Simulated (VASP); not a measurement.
# TaTeWSe3 (an interface model) in VASP: single point with PBEsol+D4

Aim: the single point of TaTeWSe3 (an interface model) with PBEsol+D4.

All numbers are computed with VASP 6.6.1; they aren't measurements. Logs are shortened: lines on timing, memory, paths and dates and some standing lists are left out, and cuts for length are marked.

### Step 1. The cell of the first run

The cell holds layers of an interface, 6 atoms: a = 3.382 Å, b = 3.382 Å, c = 25.020 Å, α = 90.00°, β = 90.00°, γ = 120.00°.

### Step 2. Single point, PBEsol+D4

The input, INCAR:

```
SYSTEM = TaTeWSe3
PREC     = Accurate       ! precision mode
ENCUT    = 400            ! plane-wave cutoff, eV
EDIFF    = 1E-6           ! SCF threshold, eV
ISMEAR   = 0              ! smearing method
SIGMA    = 0.04           ! smearing width, eV
LREAL    = .FALSE.        ! projectors in reciprocal space
LASPH    = .TRUE.         ! aspherical terms in the spheres
NELM     = 120            ! most SCF steps
ALGO     = Normal         ! electronic algorithm
ISIF     = 2              ! what is computed and relaxed
LWAVE    = .FALSE.        ! write WAVECAR
LCHARG   = .FALSE.        ! write CHGCAR
LDIPOL   = .TRUE.       
IDIPOL   = 3            
DIPOL    = 0.5 0.5 0.498
GGA      = PS             ! functional
IVDW     = 13             ! dispersion correction
NBANDS   = 34             ! bands
GGA_COMPAT= .FALSE.      
NELMDL   = -8
```

The input, KPOINTS:

```
Automatic mesh
0
G
  12 12 1
  0 0 0
```

The input, POSCAR:

```
TaTeWSe3
1.0
    3.3818115583      0.0000000000      0.0000000000
   -1.6909057792      2.9287347203      0.0000000000
    0.0000000000      0.0000000000     25.0200000000
Se Ta W Te
3 1 1 1
Direct
    0.6666666667      0.3333333333      0.3048355368
    0.6666666667      0.3333333333      0.4389812274
    0.3333333333      0.6666666667      0.5564310338
    0.3333333333      0.6666666667      0.3720941520
    0.6666666667      0.3333333333      0.6209864493
    0.3333333333      0.6666666667      0.6954805536
```

Potentials or basis: VASP PAW PBE potentials, release 64 (Se, Ta_pv, W_sv, Te).

Command:

```console
> cat potpaw_PBE.64/Se/POTCAR potpaw_PBE.64/Ta_pv/POTCAR potpaw_PBE.64/W_sv/POTCAR potpaw_PBE.64/Te/POTCAR > POTCAR
> mpirun -np 1 vasp_std > vasp.out
```

OUTCAR:

```text
SYSTEM = TaTeWSe3
   PREC = Accurate
   ENCUT = 400
   EDIFF = 1E-6
   ISMEAR = 0
   LREAL = .FALSE.
   LASPH = .TRUE.
   NELM = 120
   ISIF = 2
   GGA = PS
   IVDW = 13
   NELMDL = -8

 ion  position               nearest neighbor table
   1  0.667  0.333  0.305-   4 2.58   4 2.58   4 2.58
   2  0.667  0.333  0.439-   4 2.57   4 2.57   4 2.57
   3  0.333  0.667  0.556-   5 2.53   5 2.53   5 2.53
   4  0.333  0.667  0.372-   2 2.57   2 2.57   2 2.57   1 2.58   1 2.58   1 2.58
   5  0.667  0.333  0.621-   3 2.53   3 2.53   3 2.53   6 2.70   6 2.70   6 2.70
   6  0.333  0.667  0.695-   5 2.70   5 2.70   5 2.70

  LATTYP: Found a hexagonal cell.
 ALAT       =     3.3818115583
 C/A-ratio  =     7.3984015870

  Lattice vectors:

 A1 = (   3.3818115583,   0.0000000000,   0.0000000000)
 A2 = (  -1.6909057792,   2.9287347203,   0.0000000000)
 A3 = (   0.0000000000,   0.0000000000,  25.0200000000)

Analysis of symmetry for initial positions (statically):
=====================================================================
 Subroutine PRICEL returns:
 Original cell was already a primitive cell.

 Routine SETGRP: Setting up the symmetry group for a
 hexagonal supercell.

 Subroutine GETGRP returns: Found  6 space group operations
 (whereof  6 operations were pure point group operations)
 out of a pool of 24 trial point group operations.

The static configuration has the point symmetry C_3v.

Analysis of symmetry for dynamics (positions and initial velocities):
=====================================================================
 Subroutine PRICEL returns:
 Original cell was already a primitive cell.

 Routine SETGRP: Setting up the symmetry group for a
 hexagonal supercell.

 Subroutine GETGRP returns: Found  6 space group operations
 (whereof  6 operations were pure point group operations)
 out of a pool of 24 trial point group operations.

The dynamic configuration has the point symmetry C_3v.

 Subroutine INISYM returns: Found  6 space group operations
 (whereof  6 operations are pure point group operations),
 and found     1 'primitive' translations

----------------------------------------------------------------------------------------

                                     Primitive cell

  volume of cell :     247.8088

  direct lattice vectors                    reciprocal lattice vectors
     3.381811558  0.000000000  0.000000000     0.295699504  0.170722188  0.000000000
    -1.690905779  2.928734720  0.000000000     0.000000000  0.341444376  0.000000000
     0.000000000  0.000000000 25.020000000     0.000000000  0.000000000  0.039968026

  length of vectors
     3.381811558  3.381811558 25.020000000     0.341444376  0.341444376  0.039968026

  position of ions in fractional coordinates (direct lattice)
     0.666666667  0.333333333  0.304835537
     0.666666667  0.333333333  0.438981227
     0.333333333  0.666666667  0.556431034
     0.333333333  0.666666667  0.372094152
     0.666666667  0.333333333  0.620986449
     0.333333333  0.666666667  0.695480554

  ion indices of the primitive-cell ions
   primitive index   ion index
                 1           1
                 2           2
                 3           3
                 4           4
                 5           5
                 6           6

----------------------------------------------------------------------------------------

 KPOINTS: Automatic mesh

Automatic generation of k-mesh.
 Grid dimensions read from file:
 generate k-points for:   12   12    1

 Generating k-lattice:

  Cartesian coordinates                     Fractional coordinates (reciprocal lattice)
     0.024641625  0.014226849  0.000000000     0.083333333  0.000000000  0.000000000
     0.000000000  0.028453698  0.000000000     0.000000000  0.083333333  0.000000000
     0.000000000  0.000000000  0.039968026     0.000000000  0.000000000  1.000000000

  Length of vectors
     0.028453698  0.028453698  0.039968026

  Shift w.r.t. Gamma in fractional coordinates (k-lattice)
     0.000000000  0.000000000  0.000000000

 Subroutine IBZKPT returns following result:
 ===========================================

 Found     19 irreducible k-points:

 Following reciprocal coordinates:
            Coordinates               Weight
  0.000000  0.000000  0.000000      1.000000
  0.083333  0.000000  0.000000      6.000000
  0.166667 -0.000000  0.000000      6.000000
  0.250000  0.000000  0.000000      6.000000
  0.333333  0.000000  0.000000      6.000000
  0.416667  0.000000  0.000000      6.000000
[... 11 lines left out ...]
  0.333333  0.250000  0.000000     12.000000
  0.333333  0.333333  0.000000      2.000000
   k-points           NKPTS =     19   k-points in BZ     NKDIM =     19   number of bands    NBANDS=     34
   number of dos      NEDOS =    301   number of ions     NIONS =      6
   total plane-waves  NPLWV =  96768
   dimension x,y,z NGX =    24 NGY =   24 NGZ =  168
   dimension x,y,z NGXF=    48 NGYF=   48 NGZF=  336
   ions per type =               3   1   1   1
   NGX,Y,Z   is equivalent  to a cutoff of  11.80, 11.80, 11.16 a.u.
   NGXF,Y,Z  is equivalent  to a cutoff of  23.60, 23.60, 22.33 a.u.
 SYSTEM =  TaTeWSe3
   PREC   = accura    normal or accurate (medium, high low for compatibility)
   ISTART =      0    job   : 0-new  1-cont  2-samecut
   ICHARG =      2    charge: 1-file 2-atom 10-const
   ISPIN  =      1    spin polarized calculation?
   LNONCOLLINEAR =      F non collinear calculations
   LSORBIT =      F    spin-orbit coupling
   LASPH  =      T    aspherical Exc in radial PAW
   ENCUT  =  400.0 eV  29.40 Ry    5.42 a.u.   5.51  5.51 40.80*2*pi/ulx,y,z
   NELM   =    120;   NELMIN=  2; NELMDL= -8     # of ELM steps
   EDIFF  = 0.1E-05   stopping-criterion for ELM
   LREAL  =      F    real-space projection
[... 7 lines left out ...]
   TEBEG  =    0.0;   TEEND  =   0.0 temperature during run
   PSTRESS=    0.0 pullay stress
   NELECT =      49.0000    total number of electrons
   NUPDOWN=      -1.0000    fix difference up-down
   EMIN   =  10.00;   EMAX   =-10.00  energy-range for DOS
   EFERMI =   0.00;   METHOD = LEGACY
   ISMEAR =     0;   SIGMA  =   0.04  broadening in eV -4-tet -1-fermi 0-gaus
   EFERMI_NEDOS =   21; number of points for ismear=-14 and -15
   IALGO  =     38    algorithm
   IMIX   =      4    mixing-type and parameters
     AMIX     =   0.40;   BMIX     =  1.00
     AMIX_MAG =   1.60;   BMIX_MAG =  1.00
  volume/ion in A,a.u.               =      41.30       278.72
  Fermi-wavevector in a.u.,A,eV,Ry     =   0.953750  1.802326 12.376394  0.909639
  Thomas-Fermi vector in A             =   2.082434
   LORBIT       =      0    0 simple, 1 ext, 2 COOP (PROOUT), +10 PAW based schemes
   GGA     = PS    functional components
   LHFCALC =     F    Hartree Fock is set to
   AEXX    =    0.0000 exact exchange contribution
   IVDW    =    13    specifies the selected vdW correction
   LEPSILON=     F    determine dielectric tensor
   LRPA    =     F    only Hartree local field effects (RPA)
 non-spin polarized calculation
 Gauss-broadening in eV      SIGMA  =   0.04
  energy-cutoff  :      400.00
  volume of cell :      247.81
 maximum number of plane-waves:      4571
 NGX is ok and might be reduce to    24
   NGX = 11   NGY = 11   NGZ = 81

 dipolmoment           0.000000      0.000000      0.746326 electrons x Angstroem

 number of electron      49.0000008 magnetization

 dipolmoment           0.000000      0.000000     -0.056513 electrons x Angstroem

 Free energy of the ion-electron system (eV)
  ---------------------------------------------------
  ext. energy  EPLUGINS =         0.00000000
  ---------------------------------------------------
  free energy    TOTEN  =       -44.77046038 eV

  energy without entropy =      -44.76856385  energy(sigma->0) =      -44.76951212

 E-fermi :   0.6591     XC(G=0):  -6.0363

 val. band max:        0.6340963459   @ k =   0.2500   0.1667   0.0000
 cond. band min:       0.7513339957   @ k =   0.1667   0.0833   0.0000
 fundamental gap:      0.1172376498
 Fermi energy:         0.6590849541

 k-point     1 :       0.0000    0.0000    0.0000
  band No.  band energies     occupation
      1     -73.3660      2.00000
      2     -37.6251      2.00000
      3     -37.5095      2.00000
      4     -37.5095      2.00000
      5     -33.7239      2.00000
      6     -33.6228      2.00000
[... 26 lines left out ...]
     33       4.3229      0.00000
     34       4.5080      0.00000

 k-point     2 :       0.0833    0.0000    0.0000
  band No.  band energies     occupation
      1     -73.3655      2.00000
      2     -37.6228      2.00000
      3     -37.5213      2.00000
      4     -37.5122      2.00000
      5     -33.7203      2.00000
      6     -33.6404      2.00000
[... 26 lines left out ...]
     33       4.3222      0.00000
     34       4.7211      0.00000

 k-point     3 :       0.1667   -0.0000    0.0000
  band No.  band energies     occupation
      1     -73.3643      2.00000
      2     -37.6165      2.00000
      3     -37.5534      2.00000
      4     -37.5198      2.00000
      5     -33.7106      2.00000
      6     -33.6884      2.00000
[... 26 lines left out ...]
     33       4.7843      0.00000
     34       5.0892      0.00000

 k-point     4 :       0.2500    0.0000    0.0000
  band No.  band energies     occupation
      1     -73.3625      2.00000
      2     -37.6080      2.00000
      3     -37.5968      2.00000
      4     -37.5302      2.00000
      5     -33.7532      2.00000
      6     -33.6972      2.00000
[... 26 lines left out ...]
     33       5.2610      0.00000
     34       5.6124      0.00000

 k-point     5 :       0.3333    0.0000    0.0000
  band No.  band energies     occupation
      1     -73.3608      2.00000
      2     -37.6401      2.00000
      3     -37.5992      2.00000
      4     -37.5405      2.00000
      5     -33.8170      2.00000
      6     -33.6838      2.00000
[... 436 lines left out ...]
 k-point    17 :       0.2500    0.2500    0.0000
  band No.  band energies     occupation
      1     -73.3591      2.00000
      2     -37.6510      2.00000
      3     -37.5906      2.00000
      4     -37.5833      2.00000
      5     -33.8329      2.00000
      6     -33.7314      2.00000
[... 26 lines left out ...]
     33       5.8553      0.00000
     34       6.1592      0.00000

 k-point    18 :       0.3333    0.2500    0.0000
  band No.  band energies     occupation
      1     -73.3585      2.00000
      2     -37.6532      2.00000
      3     -37.6006      2.00000
      4     -37.5874      2.00000
      5     -33.8361      2.00000
      6     -33.7570      2.00000
[... 26 lines left out ...]
     33       5.5645      0.00000
     34       6.2099      0.00000

 k-point    19 :       0.3333    0.3333    0.0000
  band No.  band energies     occupation
      1     -73.3582      2.00000
      2     -37.6401      2.00000
      3     -37.6210      2.00000
      4     -37.5862      2.00000
      5     -33.8172      2.00000
      6     -33.7866      2.00000
[... 26 lines left out ...]
     33       5.4391      0.00000
     34       6.2958      0.00000

------------------------ aborting loop because EDIFF is reached ----------------------------------------

 vacuum level on the upper side and lower side of the slab       (xc-potential included)        -0.626         0.427

  DFT-D4 for vdW energy calculation

  Edisp (eV):   -1.32492

  FORCE on cell =-STRESS in cart. coord.  units (eV):
  Direction    XX          YY          ZZ          XY          YZ          ZX
  --------------------------------------------------------------------------------------
  -------------------------------------------------------------------------------------
  Total      -0.06386    -0.06386     0.28209     0.00000     0.00000    -0.00000
  in kB      -0.41287    -0.41287     1.82383     0.00000     0.00000    -0.00000
  external pressure =        0.33 kB  Pullay stress =        0.00 kB

 VOLUME and BASIS-vectors are now :
 -----------------------------------------------------------------------------
  energy-cutoff  :      400.00
  volume of cell :      247.81
      direct lattice vectors                 reciprocal lattice vectors
     3.381811558  0.000000000  0.000000000     0.295699504  0.170722188  0.000000000
    -1.690905779  2.928734720  0.000000000     0.000000000  0.341444376  0.000000000
     0.000000000  0.000000000 25.020000000     0.000000000  0.000000000  0.039968026

 POSITION                                       TOTAL-FORCE (eV/Angst)
 -----------------------------------------------------------------------------------
      1.69091      0.97624      7.62699         0.000000      0.000000     -0.051044
      1.69091      0.97624     10.98331         0.000000     -0.000000      0.047754
     -0.00000      1.95249     13.92190        -0.000000     -0.000000     -0.050268
     -0.00000      1.95249      9.30980        -0.000000      0.000000     -0.000576
      1.69091      0.97624     15.53708         0.000000      0.000000      0.013884
     -0.00000      1.95249     17.40092         0.000000     -0.000000      0.040250
 -----------------------------------------------------------------------------------
    total drift:                               -0.000000      0.000000     -0.000569

  FREE ENERGIE OF THE ION-ELECTRON SYSTEM (eV)
  ---------------------------------------------------
  free  energy   TOTEN  =       -46.0953843252 eV

  energy  without entropy=      -46.0934877993  energy(sigma->0) =      -46.09443606

 vacuum level on the upper side and lower side of the slab         4.998         6.055
```

It took 7.3 min on 1 thread of Intel Xeon 8481C, shared host; peak memory 0.38 GiB.

What came out:

```
Free energy                : -46.0954 eV
Largest force              : 0.051 eV/Å
Band gap on the k mesh     : zero (an odd number of electrons rules out a gap without spin polarisation)
Dispersion energy per atom : -0.221 eV
```

Forces on the atoms (eV/Å):
```
Se   0.000  0.000 -0.051
Se   0.000  0.000  0.048
Se   0.000  0.000 -0.050
Ta   0.000  0.000 -0.001
W    0.000  0.000  0.014
Te   0.000  0.000  0.040
```

Caveat: the PAW data sets were made with another functional, which shifts forces and pressure a little; spin-orbit coupling is left out, which moves the levels of the heavy elements; an odd number of electrons without spin polarisation forces a metal; a magnetic or distorted state may lie lower.

The gap in the log of VASP goes by the Fermi energy; the results here count the filled bands.